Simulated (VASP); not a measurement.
Se, 3 atoms in the cell. It takes space group P3_121 (No. 152, trigonal). The conventional cell has a = 4.366 Å, b = 4.366 Å, c = 4.954 Å, α = 90.00°, β = 90.00°, γ = 120.00°. Se (site symmetry 2) has 2 Se at 2.37 Å within 3.1 Å. 

```yaml
Program: VASP 6.6.1
Task: single point
Functional: PBEsol
Potentials_or_basis: VASP PAW PBE potentials, release 64 (Se)
Cutoff: 520 eV
k_mesh: 7 × 7 × 6
Occupations: fermi-dirac, width 0.05 eV
Spin: non-collinear spin, zero start, spin-orbit coupling
Starting_moments: "[[0.0, 0.0, 0.0], [0.0, 0.0, 0.0], [0.0, 0.0, 0.0]] μB"
Dipole_correction: no
Further_INCAR_settings: ALGO = Normal; EDIFF = 1e-07; NBANDS = 31
```

Potentials or basis: VASP PAW PBE potentials, release 64 (Se).

Command:

```console
$ cat potpaw_PBE.64/Se/POTCAR > POTCAR
$ mpirun -np 1 vasp_ncl > vasp.out
```

Hardware: 1 thread of Intel(R) Xeon(R) Platinum 8259CL CPU @ 2.50GHz (Skylake/Cascade Lake), on a shared host.

Estimate the wall time of this run.

Wall time 3.8 min on 1 thread of Intel(R) Xeon(R) Platinum 8259CL CPU @ 2.50GHz (Skylake/Cascade Lake), on a shared host, peak memory 0.47 GiB. Counts: scf iterations 14, k points 58.
